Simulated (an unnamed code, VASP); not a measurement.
One calculation of ZrC, two programs

```xyz
2
Lattice="0.0000 2.3545 2.3545 2.3545 0.0000 2.3545 2.3545 2.3545 0.0000" Properties=species:S:1:pos:R:3 pbc="T T T"
Zr    0.0000    0.0000    0.0000
C     2.3545    2.3545    2.3545
```

Alike in both runs: functional PBE; k mesh 7 × 7 × 7; no spin polarisation.

The unnamed code relaxed the structure, and its values are those at the end. VASP's run is a single point on that final structure, the one shown.

```csv
,VASP,unnamed code
version,VASP 6.6.1,unnamed code
potentials or method,"VASP PAW PBE potentials, release 64 (Zr_sv, C), cutoff 600 eV",PAW plane waves
occupations,"fermi-dirac, width 0.1 eV",fermi-dirac
valence electrons in the cell,16,16
```

|  | VASP | unnamed code | unnamed code less VASP |
| --- | --- | --- | --- |
| gap on the k mesh at the Fermi level (eV) | none | none | - |
| pressure (GPa) | 0.2 | 0.0 | -0.18 |

A gap of «none» marks a metal or a gap that the smearing closes.

How long it took:

- unnamed code: 6 s of wall time on 1 thread of an Intel Xeon Platinum 8259CL (Skylake/Cascade Lake), started by `dft run input.yaml --threads 1 --pin off --max-ram 2560MiB --backend cpu --events-out ev --progress --plain --runs-dir out`.

Each time is that of a single run on a shared host, so it is rough. The unnamed code's time covers its whole relaxation, of 7 steps. The unnamed code was a development build.
